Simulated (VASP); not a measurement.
# Sc2In6H (a cell with a defect) in VASP: single point with PBEsol

Aim: the single point of Sc2In6H (a cell with a defect) with PBEsol.

Program: VASP 6.6.1. These are calculated values, not measurements. Logs are shortened: lines on timing, memory, paths and dates and some standing lists are left out, and cuts for length are marked.

## Step 1: The cell of the first run

The cell holds a defect, 9 atoms: a = 8.920 Å, b = 4.460 Å, c = 4.460 Å, α = 90.00°, β = 90.00°, γ = 90.00°.

## Step 2: Single point, PBEsol

INCAR reads:

```
  PREC = Accurate
  ENCUT = 400
  EDIFF = 1E-6
  ISMEAR = -1
  SIGMA = 0.1
  LREAL = False
  LASPH = True
  NELM = 120
  ALGO = Normal
  ISIF = 2
  LWAVE = False
  LCHARG = False
  GGA = PS
  NBANDS = 60
  GGA_COMPAT = False
```

KPOINTS reads:

```
Automatic mesh
0
Gamma
  1 2 2
```

POSCAR reads:

```
Sc2In6H
1.0
    8.9200000000      0.0000000000      0.0000000000
    0.0000000000      4.4600000000      0.0000000000
    0.0000000000      0.0000000000      4.4600000000
Sc In H
2 6 1
Direct
    0.0000000000      0.0000000000      0.0000000000
    0.5000000000      0.0000000000      0.0000000000
    0.0000000000      0.5000000000      0.5000000000
    0.2500000000      0.0000000000      0.5000000000
    0.2500000000      0.5000000000      0.0000000000
    0.5000000000      0.5000000000      0.5000000000
    0.7500000000      0.0000000000      0.5000000000
    0.7500000000      0.5000000000      0.0000000000
    0.0000000000      0.0000000000      0.5000000000
```

Potentials or basis: VASP PAW PBE potentials, release 64 (Sc_sv, In_d, H).

Launch:

```console
cat potpaw_PBE.64/Sc_sv/POTCAR potpaw_PBE.64/In_d/POTCAR potpaw_PBE.64/H/POTCAR > POTCAR
mpirun -np 1 vasp_std > vasp.out
```

OUTCAR:

```text
PREC = Accurate
   ENCUT = 400
   EDIFF = 1E-6
   ISMEAR = -1
   LREAL = False
   LASPH = True
   NELM = 120
   ISIF = 2
   GGA = PS

 ion  position               nearest neighbor table
   1  0.000  0.000  0.000-   3 3.15   4 3.15   5 3.15   7 3.15   8 3.15   3 3.15   4 3.15   7 3.15
                             3 3.15   5 3.15   8 3.15   3 3.15
   2  0.500  0.000  0.000-   4 3.15   5 3.15   6 3.15   7 3.15   8 3.15   4 3.15   6 3.15   7 3.15
                             5 3.15   6 3.15   8 3.15   6 3.15
   3  0.000  0.500  0.500-   9 2.23   9 2.23   5 3.15   7 3.15   8 3.15   1 3.15   1 3.15   5 3.15
                             8 3.15   1 3.15   4 3.15   7 3.15   4 3.15   1 3.15
   4  0.250  0.000  0.500-   9 2.23   2 3.15   3 3.15   5 3.15   6 3.15   1 3.15   1 3.15   2 3.15
                             5 3.15   3 3.15   5 3.15   6 3.15   5 3.15
   5  0.250  0.500  0.000-   1 3.15   2 3.15   3 3.15   4 3.15   6 3.15   3 3.15   4 3.15   6 3.15
                             1 3.15   2 3.15   4 3.15   4 3.15
   6  0.500  0.500  0.500-   2 3.15   4 3.15   5 3.15   7 3.15   8 3.15   2 3.15   5 3.15   8 3.15
                             2 3.15   4 3.15   7 3.15   2 3.15
   7  0.750  0.000  0.500-   9 2.23   2 3.15   3 3.15   6 3.15   8 3.15   1 3.15   1 3.15   2 3.15
                             8 3.15   3 3.15   6 3.15   8 3.15   8 3.15
   8  0.750  0.500  0.000-   1 3.15   2 3.15   3 3.15   6 3.15   7 3.15   3 3.15   6 3.15   7 3.15
                             1 3.15   2 3.15   7 3.15   7 3.15
   9  0.000  0.000  0.500-   3 2.23   4 2.23   7 2.23   3 2.23

  LATTYP: Found a simple tetragonal cell.
 ALAT       =     4.4600000000
 C/A-ratio  =     2.0000000000

  Lattice vectors:

 A1 = (   0.0000000000,   4.4600000000,   0.0000000000)
 A2 = (   0.0000000000,   0.0000000000,   4.4600000000)
 A3 = (   8.9200000000,   0.0000000000,   0.0000000000)

Analysis of symmetry for initial positions (statically):
=====================================================================
 Subroutine PRICEL returns:
 Original cell was already a primitive cell.

 Routine SETGRP: Setting up the symmetry group for a
 simple tetragonal supercell.

 Subroutine GETGRP returns: Found  8 space group operations
 (whereof  8 operations were pure point group operations)
 out of a pool of 16 trial point group operations.

The static configuration has the point symmetry D_2h.

Analysis of symmetry for dynamics (positions and initial velocities):
=====================================================================
 Subroutine PRICEL returns:
 Original cell was already a primitive cell.

 Routine SETGRP: Setting up the symmetry group for a
 simple tetragonal supercell.

 Subroutine GETGRP returns: Found  8 space group operations
 (whereof  8 operations were pure point group operations)
 out of a pool of 16 trial point group operations.

The dynamic configuration has the point symmetry D_2h.

 Subroutine INISYM returns: Found  8 space group operations
 (whereof  8 operations are pure point group operations),
 and found     1 'primitive' translations

----------------------------------------------------------------------------------------

                                     Primitive cell

  volume of cell :     177.4331

  direct lattice vectors                    reciprocal lattice vectors
     8.920000000  0.000000000  0.000000000     0.112107623  0.000000000  0.000000000
     0.000000000  4.460000000  0.000000000     0.000000000  0.224215247  0.000000000
     0.000000000  0.000000000  4.460000000     0.000000000  0.000000000  0.224215247

  length of vectors
     8.920000000  4.460000000  4.460000000     0.112107623  0.224215247  0.224215247

  position of ions in fractional coordinates (direct lattice)
     0.000000000  0.000000000  0.000000000
     0.500000000  0.000000000  0.000000000
     0.000000000  0.500000000  0.500000000
     0.250000000  0.000000000  0.500000000
     0.250000000  0.500000000  0.000000000
     0.500000000  0.500000000  0.500000000
     0.750000000  0.000000000  0.500000000
     0.750000000  0.500000000  0.000000000
     0.000000000  0.000000000  0.500000000

  ion indices of the primitive-cell ions
   primitive index   ion index
                 1           1
                 2           2
                 3           3
                 4           4
                 5           5
                 6           6
                 7           7
                 8           8
                 9           9

----------------------------------------------------------------------------------------

 KPOINTS: Automatic mesh

Automatic generation of k-mesh.
 Grid dimensions read from file:
 generate k-points for:    1    2    2

 Generating k-lattice:

  Cartesian coordinates                     Fractional coordinates (reciprocal lattice)
     0.112107623  0.000000000  0.000000000     1.000000000  0.000000000  0.000000000
     0.000000000  0.112107623  0.000000000     0.000000000  0.500000000  0.000000000
     0.000000000  0.000000000  0.112107623     0.000000000  0.000000000  0.500000000

  Length of vectors
     0.112107623  0.112107623  0.112107623

  Shift w.r.t. Gamma in fractional coordinates (k-lattice)
     0.000000000  0.000000000  0.000000000

 Subroutine IBZKPT returns following result:
 ===========================================

 Found      4 irreducible k-points:

 Following reciprocal coordinates:
            Coordinates               Weight
  0.000000  0.000000  0.000000      1.000000
  0.000000  0.500000  0.000000      1.000000
  0.000000  0.000000  0.500000      1.000000
  0.000000  0.500000  0.500000      1.000000
   k-points           NKPTS =      4   k-points in BZ     NKDIM =      4   number of bands    NBANDS=     60
   number of dos      NEDOS =    301   number of ions     NIONS =      9
   total plane-waves  NPLWV =  54000
   dimension x,y,z NGX =    60 NGY =   30 NGZ =   30
   dimension x,y,z NGXF=   120 NGYF=   60 NGZF=   60
   ions per type =               2   6   1
   NGX,Y,Z   is equivalent  to a cutoff of  11.18, 11.18, 11.18 a.u.
   NGXF,Y,Z  is equivalent  to a cutoff of  22.36, 22.36, 22.36 a.u.
 SYSTEM =  unknown system
   PREC   = accura    normal or accurate (medium, high low for compatibility)
   ISTART =      0    job   : 0-new  1-cont  2-samecut
   ICHARG =      2    charge: 1-file 2-atom 10-const
   ISPIN  =      1    spin polarized calculation?
   LNONCOLLINEAR =      F non collinear calculations
   LSORBIT =      F    spin-orbit coupling
   LASPH  =      T    aspherical Exc in radial PAW
   ENCUT  =  400.0 eV  29.40 Ry    5.42 a.u.  14.55  7.27  7.27*2*pi/ulx,y,z
   NELM   =    120;   NELMIN=  2; NELMDL= -5     # of ELM steps
   EDIFF  = 0.1E-05   stopping-criterion for ELM
   LREAL  =      F    real-space projection
   EDIFFG = 0.1E-04   stopping-criterion for IOM
   NSW    =      0    number of steps for IOM
   IBRION =     -1    ionic relax: 0-MD 1-quasi-New 2-CG
   NFREE  =      0    steps in history (QN), initial steepest desc. (CG)
   ISIF   =      2    stress and relaxation
   ISYM   =      2    0-nonsym 1-usesym 2-fastsym
   POTIM  = 0.5000    time-step for ionic-motion
   TEBEG  =    0.0;   TEEND  =   0.0 temperature during run
   PSTRESS=    0.0 pullay stress
   NELECT =     101.0000    total number of electrons
   NUPDOWN=      -1.0000    fix difference up-down
   EMIN   =  10.00;   EMAX   =-10.00  energy-range for DOS
   EFERMI =   0.00;   METHOD = LEGACY
   ISMEAR =    -1;   SIGMA  =   0.10  broadening in eV -4-tet -1-fermi 0-gaus
   EFERMI_NEDOS =   21; number of points for ismear=-14 and -15
   IALGO  =     38    algorithm
   IMIX   =      4    mixing-type and parameters
     AMIX     =   0.40;   BMIX     =  1.00
     AMIX_MAG =   1.60;   BMIX_MAG =  1.00
  volume/ion in A,a.u.               =      19.71       133.04
  Fermi-wavevector in a.u.,A,eV,Ry     =   1.356762  2.563909 25.045658  1.840804
  Thomas-Fermi vector in A             =   2.483738
   LORBIT       =      0    0 simple, 1 ext, 2 COOP (PROOUT), +10 PAW based schemes
   GGA     = PS    functional components
   LHFCALC =     F    Hartree Fock is set to
   AEXX    =    0.0000 exact exchange contribution
   IVDW    =     0    specifies the selected vdW correction
   LEPSILON=     F    determine dielectric tensor
   LRPA    =     F    only Hartree local field effects (RPA)
 non-spin polarized calculation
  energy-cutoff  :      400.00
  volume of cell :      177.43
 maximum number of plane-waves:      3268
 NGX is ok and might be reduce to    60

 number of electron     101.0000007 magnetization

 Free energy of the ion-electron system (eV)
  ---------------------------------------------------
  ext. energy  EPLUGINS =         0.00000000
  ---------------------------------------------------
  free energy    TOTEN  =       -35.46040529 eV

  energy without entropy =      -35.45350914  energy(sigma->0) =      -35.45695722

 E-fermi :   8.6845     XC(G=0): -11.0721

 val. band max:        8.0943016679   @ k =   0.0000   0.5000   0.5000
 cond. band min:       9.2801375647   @ k =   0.0000   0.5000   0.0000
 fundamental gap:      1.1858358968
 Fermi energy:         8.6844976946

 k-point     1 :       0.0000    0.0000    0.0000
  band No.  band energies     occupation
      1     -40.8901      2.00000
      2     -40.8568      2.00000
      3     -19.7135      2.00000
      4     -19.6619      2.00000
      5     -19.6473      2.00000
      6     -19.6449      2.00000
[... 52 lines left out ...]
     59      10.6138      0.00000
     60      11.1991      0.00000

 k-point     2 :       0.0000    0.5000    0.0000
  band No.  band energies     occupation
      1     -40.8900      2.00000
      2     -40.8567      2.00000
      3     -19.7140      2.00000
      4     -19.6729      2.00000
      5     -19.6453      2.00000
      6     -19.6452      2.00000
[... 52 lines left out ...]
     59      10.6150      0.00000
     60      11.1923      0.00000

 k-point     3 :       0.0000    0.0000    0.5000
  band No.  band energies     occupation
      1     -40.8898      2.00000
      2     -40.8567      2.00000
      3     -19.7336      2.00000
      4     -19.6622      2.00000
      5     -19.6558      2.00000
      6     -19.6451      2.00000
[... 52 lines left out ...]
     59      10.2399      0.00000
     60      10.9182      0.00000

 k-point     4 :       0.0000    0.5000    0.5000
  band No.  band energies     occupation
      1     -40.8896      2.00000
      2     -40.8565      2.00000
      3     -19.7312      2.00000
      4     -19.6705      2.00000
      5     -19.6537      2.00000
      6     -19.6430      2.00000
[... 52 lines left out ...]
     59      10.5193      0.00000
     60      11.2654      0.00000

------------------------ aborting loop because EDIFF is reached ----------------------------------------

  FORCE on cell =-STRESS in cart. coord.  units (eV):
  Direction    XX          YY          ZZ          XY          YZ          ZX
  --------------------------------------------------------------------------------------
  -------------------------------------------------------------------------------------
  Total        3.4221800      6.1565029     -0.9375963      0.0000000      0.0000000      0.0000000
  in kB       30.9014497     55.5917186     -8.4662661      0.0000000      0.0000000      0.0000000
  external PRESSURE =      26.0089674 kB  Pullay stress =       0.0000000 kB

 VOLUME and BASIS-vectors are now :
 -----------------------------------------------------------------------------
  energy-cutoff  :      400.00
  volume of cell :      177.43
      direct lattice vectors                 reciprocal lattice vectors
     8.920000000  0.000000000  0.000000000     0.112107623  0.000000000  0.000000000
     0.000000000  4.460000000  0.000000000     0.000000000  0.224215247  0.000000000
     0.000000000  0.000000000  4.460000000     0.000000000  0.000000000  0.224215247

 POSITION                                       TOTAL-FORCE (eV/Angst)
 -----------------------------------------------------------------------------------
      0.00000      0.00000      0.00000         0.000000     -0.000000      0.000000
      4.46000      0.00000      0.00000         0.000000     -0.000000      0.000000
      0.00000      2.23000      2.23000         0.000000     -0.000000      0.000000
      2.23000      0.00000      2.23000         0.339611     -0.000000     -0.000000
      2.23000      2.23000      0.00000        -0.127910      0.000000      0.000000
      4.46000      2.23000      2.23000         0.000000     -0.000000      0.000000
      6.69000      0.00000      2.23000        -0.339611     -0.000000     -0.000000
      6.69000      2.23000      0.00000         0.127910     -0.000000      0.000000
      0.00000      0.00000      2.23000         0.000000     -0.000000      0.000000
 -----------------------------------------------------------------------------------
    total drift:                                0.000000     -0.000000     -0.000000

  FREE ENERGIE OF THE ION-ELECTRON SYSTEM (eV)
  ---------------------------------------------------
  free  energy   TOTEN  =       -35.4604052946 eV

  energy  without entropy=      -35.4535091369  energy(sigma->0) =      -35.45695722
```

Wall time 46 s (1 thread of Intel Xeon (Emerald Rapids), shared host); peak memory 0.23 GiB.

What came out:

```yaml
Free_energy: -35.4604 eV
Pressure: 2.6 GPa
Largest_force: 0.340 eV/Å
Band_gap_on_the_k_mesh: zero (an odd number of electrons rules out a gap without spin polarisation)
```

Forces in eV/Å, atoms in the order of the input:
```
Sc   0.000  0.000  0.000
Sc   0.000  0.000  0.000
In   0.000  0.000  0.000
In   0.340  0.000  0.000
In  -0.128  0.000  0.000
In   0.000  0.000  0.000
In  -0.340  0.000  0.000
In   0.128  0.000  0.000
H    0.000  0.000  0.000
```

Stress tensor (GPa, compression positive):
```
 3.09  0.00  0.00
 0.00  5.56  0.00
 0.00  0.00 -0.85
```

Levels at points of the mesh, in eV from the Fermi level:
```csv
k point,band 48,band 49,band 50,band 51,band 52,band 53
"(0.00, 0.00, 0.00)",-1.80,-1.78,-1.49,0.62,0.80,1.08
"(0.00, 0.50, 0.00)",-1.47,-0.66,-0.64,0.60,0.76,0.79
"(0.00, 0.00, 0.50)",-1.44,-1.17,-0.76,-0.60,0.68,0.74
"(0.00, 0.50, 0.50)",-3.38,-3.35,-0.81,-0.59,0.75,0.78
```

Caveat: the k points lie up to 0.70 Å⁻¹ apart, too coarse for converged energies and pressures of a metal; the PAW data sets were made with another functional, which shifts forces and pressure a little; spin-orbit coupling is left out, which moves the levels of the heavy elements.

The gap in the log of VASP goes by the Fermi energy; the results here count the filled bands.